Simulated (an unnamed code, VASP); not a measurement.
**CdTe in VASP and in the unnamed code**

```xyz
2
Lattice="0.0000 3.2779 3.2779 3.2779 0.0000 3.2779 3.2779 3.2779 0.0000" Properties=species:S:1:pos:R:3 pbc="T T T"
Cd    0.0000    0.0000    0.0000
Te    4.9168    4.9168    4.9168
```

Alike in both runs: functional r2SCAN; k mesh 14 × 14 × 14; occupations fermi-dirac, width 0.1 eV; no spin polarisation.

The unnamed code relaxed the structure, and its values are those at the end. VASP's run is a single point on that final structure, the one shown.

|  | VASP | unnamed code |
| --- | --- | --- |
| version | VASP 6.6.1 | unnamed code |
| potentials or method | VASP PAW PBE potentials, release 64 (Cd, Te) | PAW with the unnamed code's default frozen-core files, scalar-relativistic |
| plane-wave cutoff (eV) | 520 | 500 |
| valence electrons in the cell | 18 | 36 |

VASP gave:

- pressure (GPa): 0.1

Question: What did the unnamed code give for the same quantities?

Answer: Pressure (GPa): 0.0.

VASP's potentials were made for PBE, not for r2SCAN. VASP's potentials hold 18 valence electrons a cell and the unnamed code's 36, so a difference there can come from the potentials and not from the codes.

Neither program's run includes spin-orbit coupling.

Run times:

- unnamed code: 211 s of wall time on 1 thread of an Intel Xeon Platinum 8488C (Sapphire Rapids), started by `dft run input.yaml --threads 1 --pin off --max-ram 2560MiB --backend cpu --events-out ev --progress --plain --runs-dir out`.

Each run was timed once on a host shared with other jobs, which can slow it. The unnamed code's time covers its whole relaxation, of 5 steps. The unnamed code was a development build.
